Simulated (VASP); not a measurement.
# PbO (P6_3/mmc) in VASP: further runs

The runs below take PbO through single point, with PBEsol, r2SCAN.

All numbers are computed with VASP 6.6.1; they aren't measurements. Logs are shortened: lines on timing, memory, paths and dates and some standing lists are left out, and cuts for length are marked.

## Step 1: The cell of the first run

Symmetry: P6_3/mmc, No. 194, hexagonal system. The conventional cell has a = 3.566 Å, b = 3.566 Å, c = 6.470 Å, α = 90.00°, β = 90.00°, γ = 120.00°. Pb (site symmetry -3m) has 6 O at 2.62 Å and 8 Pb at 3.24 to 3.57 Å within 3.6 Å. O (site symmetry -6m2) has 6 Pb at 2.62 Å and 6 O at 3.57 Å within 3.6 Å.

## Step 2: Single point, PBEsol

File INCAR:

```
SYSTEM = PbO
PREC = Accurate ; ENCUT = 600
EDIFF = 1E-6 ; ISMEAR = -1
SIGMA = 0.02 ; LREAL = .FALSE.
LASPH = .TRUE. ; NELM = 120
ALGO = Normal ; ISIF = 2
LWAVE = .FALSE. ; LCHARG = .FALSE.
GGA = PS ; NBANDS = 28
ISYM = 0 ; GGA_COMPAT = .FALSE.
```

File KPOINTS:

```
Automatic mesh
0
Gamma
  6 6 4
  0.5 0.5 0.5
```

File POSCAR:

```
PbO
1.0
    3.5664584724      0.0000000000      0.0000000000
   -1.7832292362      3.0886436387      0.0000000000
    0.0000000000      0.0000000000      6.4701096501
Pb O
2 2
Direct
    0.0000000000      0.0000000000      0.0000000000
    0.0000000000      0.0000000000      0.5000000000
    0.3333333333      0.6666666667      0.2500000000
    0.6666666667      0.3333333333      0.7500000000
```

Potentials or basis: VASP PAW PBE potentials, release 64 (Pb_d, O).

Launch:

```bash
$ cat potpaw_PBE.64/Pb_d/POTCAR potpaw_PBE.64/O/POTCAR > POTCAR
$ mpirun -np 1 vasp_std > vasp.out
```

OUTCAR:

```text
SYSTEM = PbO
   PREC = Accurate
   ENCUT = 600
   EDIFF = 1E-6
   ISMEAR = -1
   LREAL = .FALSE.
   LASPH = .TRUE.
   NELM = 120
   ISIF = 2
   GGA = PS
   ISYM = 0

 ion  position               nearest neighbor table
   1  0.000  0.000  0.000-   3 2.62   4 2.62   4 2.62   3 2.62   4 2.62   3 2.62   2 3.24   2 3.24

   2  0.000  0.000  0.500-   3 2.62   4 2.62   4 2.62   3 2.62   4 2.62   3 2.62   1 3.24   1 3.24

   3  0.333  0.667  0.250-   1 2.62   2 2.62   1 2.62   2 2.62   1 2.62   2 2.62
   4  0.667  0.333  0.750-   1 2.62   2 2.62   1 2.62   2 2.62   1 2.62   2 2.62

IMPORTANT INFORMATION: All symmetrisations will be switched off!
NOSYMM: (Re-)initialisation of all symmetry stuff for point group C_1.

----------------------------------------------------------------------------------------

                                     Primitive cell

  volume of cell :      71.2716

  direct lattice vectors                    reciprocal lattice vectors
     3.566458472  0.000000000  0.000000000     0.280390199  0.161883357  0.000000000
    -1.783229236  3.088643639  0.000000000     0.000000000  0.323766713  0.000000000
     0.000000000  0.000000000  6.470109650     0.000000000  0.000000000  0.154556886

  length of vectors
     3.566458472  3.566458472  6.470109650     0.323766713  0.323766713  0.154556886

  position of ions in fractional coordinates (direct lattice)
     0.000000000  0.000000000  0.000000000
     0.000000000  0.000000000  0.500000000
     0.333333333  0.666666667  0.250000000
     0.666666667  0.333333333  0.750000000

  ion indices of the primitive-cell ions
   primitive index   ion index
                 1           1
                 2           2
                 3           3
                 4           4

----------------------------------------------------------------------------------------

 KPOINTS: Automatic mesh

Automatic generation of k-mesh.
 Grid dimensions read from file:
 generate k-points for:    6    6    4

 Generating k-lattice:

  Cartesian coordinates                     Fractional coordinates (reciprocal lattice)
     0.046731700  0.026980559  0.000000000     0.166666667  0.000000000  0.000000000
     0.000000000  0.053961119  0.000000000     0.000000000  0.166666667  0.000000000
     0.000000000  0.000000000  0.038639222     0.000000000  0.000000000  0.250000000

  Length of vectors
     0.053961119  0.053961119  0.038639222

  Shift w.r.t. Gamma in fractional coordinates (k-lattice)
     0.500000000  0.500000000  0.500000000

 Subroutine IBZKPT returns following result:
 ===========================================

 Found    216 irreducible k-points:

 Following reciprocal coordinates:
            Coordinates               Weight
  0.083333  0.083333  0.125000      2.000000
 -0.083333  0.166667  0.125000      2.000000
 -0.166667  0.083333  0.125000      2.000000
 -0.083333 -0.083333  0.125000      2.000000
  0.083333 -0.166667  0.125000      2.000000
  0.166667 -0.083333  0.125000      2.000000
[... 16 lines left out ...]
  0.083333  0.500000  0.125000      2.000000
  0.500000 -0.416667  0.125000      2.000000
 [... further k-points ...]
   k-points           NKPTS =    216   k-points in BZ     NKDIM =    216   number of bands    NBANDS=     28
   number of dos      NEDOS =    301   number of ions     NIONS =      4
   total plane-waves  NPLWV =  42336
   dimension x,y,z NGX =    28 NGY =   28 NGZ =   54
   dimension x,y,z NGXF=    56 NGYF=   56 NGZF=  108
   ions per type =               2   2
   NGX,Y,Z   is equivalent  to a cutoff of  13.05, 13.05, 13.88 a.u.
   NGXF,Y,Z  is equivalent  to a cutoff of  26.10, 26.10, 27.75 a.u.
 SYSTEM =  PbO
   PREC   = accura    normal or accurate (medium, high low for compatibility)
   ISTART =      0    job   : 0-new  1-cont  2-samecut
   ICHARG =      2    charge: 1-file 2-atom 10-const
   ISPIN  =      1    spin polarized calculation?
   LNONCOLLINEAR =      F non collinear calculations
   LSORBIT =      F    spin-orbit coupling
   LASPH  =      T    aspherical Exc in radial PAW
   ENCUT  =  600.0 eV  44.10 Ry    6.64 a.u.   7.12  7.12 12.92*2*pi/ulx,y,z
   NELM   =    120;   NELMIN=  2; NELMDL= -5     # of ELM steps
   EDIFF  = 0.1E-05   stopping-criterion for ELM
   LREAL  =      F    real-space projection
   EDIFFG = 0.1E-04   stopping-criterion for IOM
   NSW    =      0    number of steps for IOM
   IBRION =     -1    ionic relax: 0-MD 1-quasi-New 2-CG
   NFREE  =      0    steps in history (QN), initial steepest desc. (CG)
   ISIF   =      2    stress and relaxation
   ISYM   =      0    0-nonsym 1-usesym 2-fastsym
   POTIM  = 0.5000    time-step for ionic-motion
   TEBEG  =    0.0;   TEEND  =   0.0 temperature during run
   PSTRESS=    0.0 pullay stress
   NELECT =      40.0000    total number of electrons
   NUPDOWN=      -1.0000    fix difference up-down
   EMIN   =  10.00;   EMAX   =-10.00  energy-range for DOS
   EFERMI =   0.00;   METHOD = LEGACY
   ISMEAR =    -1;   SIGMA  =   0.02  broadening in eV -4-tet -1-fermi 0-gaus
   EFERMI_NEDOS =   21; number of points for ismear=-14 and -15
   IALGO  =     38    algorithm
   IMIX   =      4    mixing-type and parameters
     AMIX     =   0.40;   BMIX     =  1.00
     AMIX_MAG =   1.60;   BMIX_MAG =  1.00
  volume/ion in A,a.u.               =      17.82       120.24
  Fermi-wavevector in a.u.,A,eV,Ry     =   1.350380  2.551848 24.810575  1.823526
  Thomas-Fermi vector in A             =   2.477889
   LORBIT       =      0    0 simple, 1 ext, 2 COOP (PROOUT), +10 PAW based schemes
   GGA     = PS    functional components
   LHFCALC =     F    Hartree Fock is set to
   AEXX    =    0.0000 exact exchange contribution
   IVDW    =     0    specifies the selected vdW correction
   LEPSILON=     F    determine dielectric tensor
   LRPA    =     F    only Hartree local field effects (RPA)
 non-spin polarized calculation
  energy-cutoff  :      600.00
  volume of cell :       71.27
 maximum number of plane-waves:      2393
   NGX = 15   NGY = 15   NGZ = 25

 number of electron      40.0000002 magnetization

 Free energy of the ion-electron system (eV)
  ---------------------------------------------------
  ext. energy  EPLUGINS =         0.00000000
  ---------------------------------------------------
  free energy    TOTEN  =       -21.83544356 eV

  energy without entropy =      -21.83544355  energy(sigma->0) =      -21.83544355

 E-fermi :   6.6363     XC(G=0): -10.8588

 val. band max:        6.3090772661   @ k =   0.3333   0.2500  -0.1250
 cond. band min:       6.9666423882   @ k =  -0.4167   0.0000   0.1250
 fundamental gap:      0.6575651221
 Fermi energy:         6.6362592122

 k-point     1 :       0.0833    0.0833    0.1250
  band No.  band energies     occupation
      1     -11.1490      2.00000
      2     -10.9135      2.00000
      3     -10.3268      2.00000
      4     -10.1119      2.00000
      5     -10.0986      2.00000
      6     -10.0809      2.00000
[... 20 lines left out ...]
     27      15.5698      0.00000
     28      17.2241      0.00000

 k-point     2 :      -0.0833    0.1667    0.1250
  band No.  band energies     occupation
      1     -11.1490      2.00000
      2     -10.9135      2.00000
      3     -10.3268      2.00000
      4     -10.1119      2.00000
      5     -10.0986      2.00000
      6     -10.0809      2.00000
[... 20 lines left out ...]
     27      15.5698      0.00000
     28      17.2241      0.00000

 k-point     3 :      -0.1667    0.0833    0.1250
  band No.  band energies     occupation
      1     -11.1490      2.00000
      2     -10.9135      2.00000
      3     -10.3268      2.00000
      4     -10.1119      2.00000
      5     -10.0986      2.00000
      6     -10.0809      2.00000
[... 20 lines left out ...]
     27      15.5698      0.00000
     28      17.2241      0.00000

 k-point     4 :      -0.0833   -0.0833    0.1250
  band No.  band energies     occupation
      1     -11.1490      2.00000
      2     -10.9135      2.00000
      3     -10.3268      2.00000
      4     -10.1119      2.00000
      5     -10.0986      2.00000
      6     -10.0809      2.00000
[... 20 lines left out ...]
     27      15.5698      0.00000
     28      17.2241      0.00000

 k-point     5 :       0.0833   -0.1667    0.1250
  band No.  band energies     occupation
      1     -11.1490      2.00000
      2     -10.9135      2.00000
      3     -10.3268      2.00000
      4     -10.1119      2.00000
      5     -10.0986      2.00000
      6     -10.0809      2.00000
[... 20 lines left out ...]
     27      15.5698      0.00000
     28      17.2241      0.00000

 k-point     6 :       0.1667   -0.0833    0.1250
  band No.  band energies     occupation
      1     -11.1490      2.00000
      2     -10.9135      2.00000
      3     -10.3268      2.00000
      4     -10.1119      2.00000
      5     -10.0986      2.00000
      6     -10.0809      2.00000
[... 463 lines left out ...]
      5     -10.1414      2.00000
      6     -10.0399      2.00000
[... 20 lines left out ...]
     27      14.7777      0.00000
     28      16.8883      0.00000

 k-point    22 :      -0.4167   -0.0833    0.1250
  band No.  band energies     occupation
      1     -11.3987      2.00000
      2     -10.7151      2.00000
      3     -10.2948      2.00000
      4     -10.1476      2.00000
      5     -10.1414      2.00000
      6     -10.0399      2.00000
[... 20 lines left out ...]
     27      14.7777      0.00000
     28      16.8883      0.00000

 k-point    23 :       0.0833    0.5000    0.1250
  band No.  band energies     occupation
      1     -11.3987      2.00000
      2     -10.7151      2.00000
      3     -10.2948      2.00000
      4     -10.1476      2.00000
      5     -10.1414      2.00000
      6     -10.0399      2.00000
[... 20 lines left out ...]
     27      14.7777      0.00000
     28      16.8883      0.00000

 k-point    24 :       0.5000   -0.4167    0.1250
  band No.  band energies     occupation
      1     -11.3987      2.00000
      2     -10.7151      2.00000
      3     -10.2948      2.00000
      4     -10.1476      2.00000
      5     -10.1414      2.00000
      6     -10.0399      2.00000
[... 20 lines left out ...]
     27      14.7777      0.00000
     28      16.8883      0.00000

 [... further k-points ...]

------------------------ aborting loop because EDIFF is reached ----------------------------------------

  FORCE on cell =-STRESS in cart. coord.  units (eV):
  Direction    XX          YY          ZZ          XY          YZ          ZX
  --------------------------------------------------------------------------------------
  -------------------------------------------------------------------------------------
  Total       -0.7332709     -0.7332831     -1.0446744     -0.0000092      0.0000058     -0.0000050
  in kB      -16.4838410    -16.4841142    -23.4841538     -0.0002069      0.0001313     -0.0001135
  external PRESSURE =     -18.8173697 kB  Pullay stress =       0.0000000 kB

 VOLUME and BASIS-vectors are now :
 -----------------------------------------------------------------------------
  energy-cutoff  :      600.00
  volume of cell :       71.27
      direct lattice vectors                 reciprocal lattice vectors
     3.566458472  0.000000000  0.000000000     0.280390199  0.161883357  0.000000000
    -1.783229236  3.088643639  0.000000000     0.000000000  0.323766713  0.000000000
     0.000000000  0.000000000  6.470109650     0.000000000  0.000000000  0.154556886

 POSITION                                       TOTAL-FORCE (eV/Angst)
 -----------------------------------------------------------------------------------
      0.00000      0.00000      0.00000         0.000002     -0.000001      0.000069
      0.00000      0.00000      3.23505        -0.000001      0.000000     -0.000076
     -0.00000      2.05910      1.61753        -0.000002      0.000000      0.000004
      1.78323      1.02955      4.85258         0.000001      0.000000      0.000003
 -----------------------------------------------------------------------------------
    total drift:                                0.000003     -0.000002     -0.000019

  FREE ENERGIE OF THE ION-ELECTRON SYSTEM (eV)
  ---------------------------------------------------
  free  energy   TOTEN  =       -21.8354435581 eV

  energy  without entropy=      -21.8354435518  energy(sigma->0) =      -21.83544355
```

Run time: 5 min. Hardware: 1 thread of Intel Xeon (Emerald Rapids), shared host; peak memory 0.52 GiB.

Results:

- Free energy: -21.8354 eV
- Pressure: -1.9 GPa
- Band gap on the k mesh: 0.66 eV (least direct gap 1.13 eV)

Caveat: the PAW data sets were made with another functional, which shifts forces and pressure a little; spin-orbit coupling is left out, which moves the levels of the heavy elements; a shifted mesh leaves out Γ, where band edges can lie.

(Continued in part 2 of 2.)

The gap in the log of VASP goes by the Fermi energy; the results here count the filled bands.